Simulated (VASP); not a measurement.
W:

```
W
1.0
     0.00000    2.01850    2.01850
     2.01850    0.00000    2.01850
     2.01850    2.01850    0.00000
W
1
Direct
  0.00000 0.00000 0.00000
```

This isn't the form of W at room conditions, which is bcc.

| Quantity | Value |
| --- | --- |
| Program | VASP 6.6.1 |
| Task | relaxation of cell and atoms |
| Functional | LDA |
| Potentials or basis | VASP PAW LDA potentials, release 64 (W_sv) |
| Cutoff | 500 eV |
| k mesh | 18 × 18 × 18 |
| Occupations | gaussian, width 0.1 eV |
| Spin | no spin polarisation |

At the start: pressure -12.2 GPa; volume 16.45 Å³/atom.

Task: Where does the relaxation end?

Result: Over 7 steps the energy falls by 27.0 meV/atom and the volume is 15.77 Å³/atom (-4.1 %); space group Fm-3m (No. 225, to 0.1 Å) before and after.

The path:
| step | energy change (eV) | largest force (eV/Å) | pressure (GPa) | volume (Å³) |
| --- | --- | --- | --- | --- |
| 1 | 0.0000 | 0.0000 | -12.20 | 16.45 |
| 2 | 0.3266 | 0.0000 | 59.93 | 13.64 |
| 3 | -0.0269 | 0.0000 | -0.89 | 15.81 |
| 4 | -0.0270 | 0.0000 | -0.12 | 15.77 |
| 5 | -0.0270 | 0.0000 | 0.15 | 15.76 |
| 6 | -0.0270 | 0.0000 | -0.40 | 15.79 |
| 7 | -0.0270 | 0.0000 | 0.00 | 15.77 |

Final structure:
```
W
1.0
     0.00000    1.99019    1.99019
     1.99019    0.00000    1.99019
     1.99019    1.99019    0.00000
W
1
Cartesian
  0.0000 0.0000 0.0000
```

Timing: the LDA cell relaxation behind this took 78 s of wall time on one MPI rank of Intel Xeon 8481C. Command: `mpirun -np 1 vasp_std > vasp.out`. The host was shared with other jobs, which can slow a run.
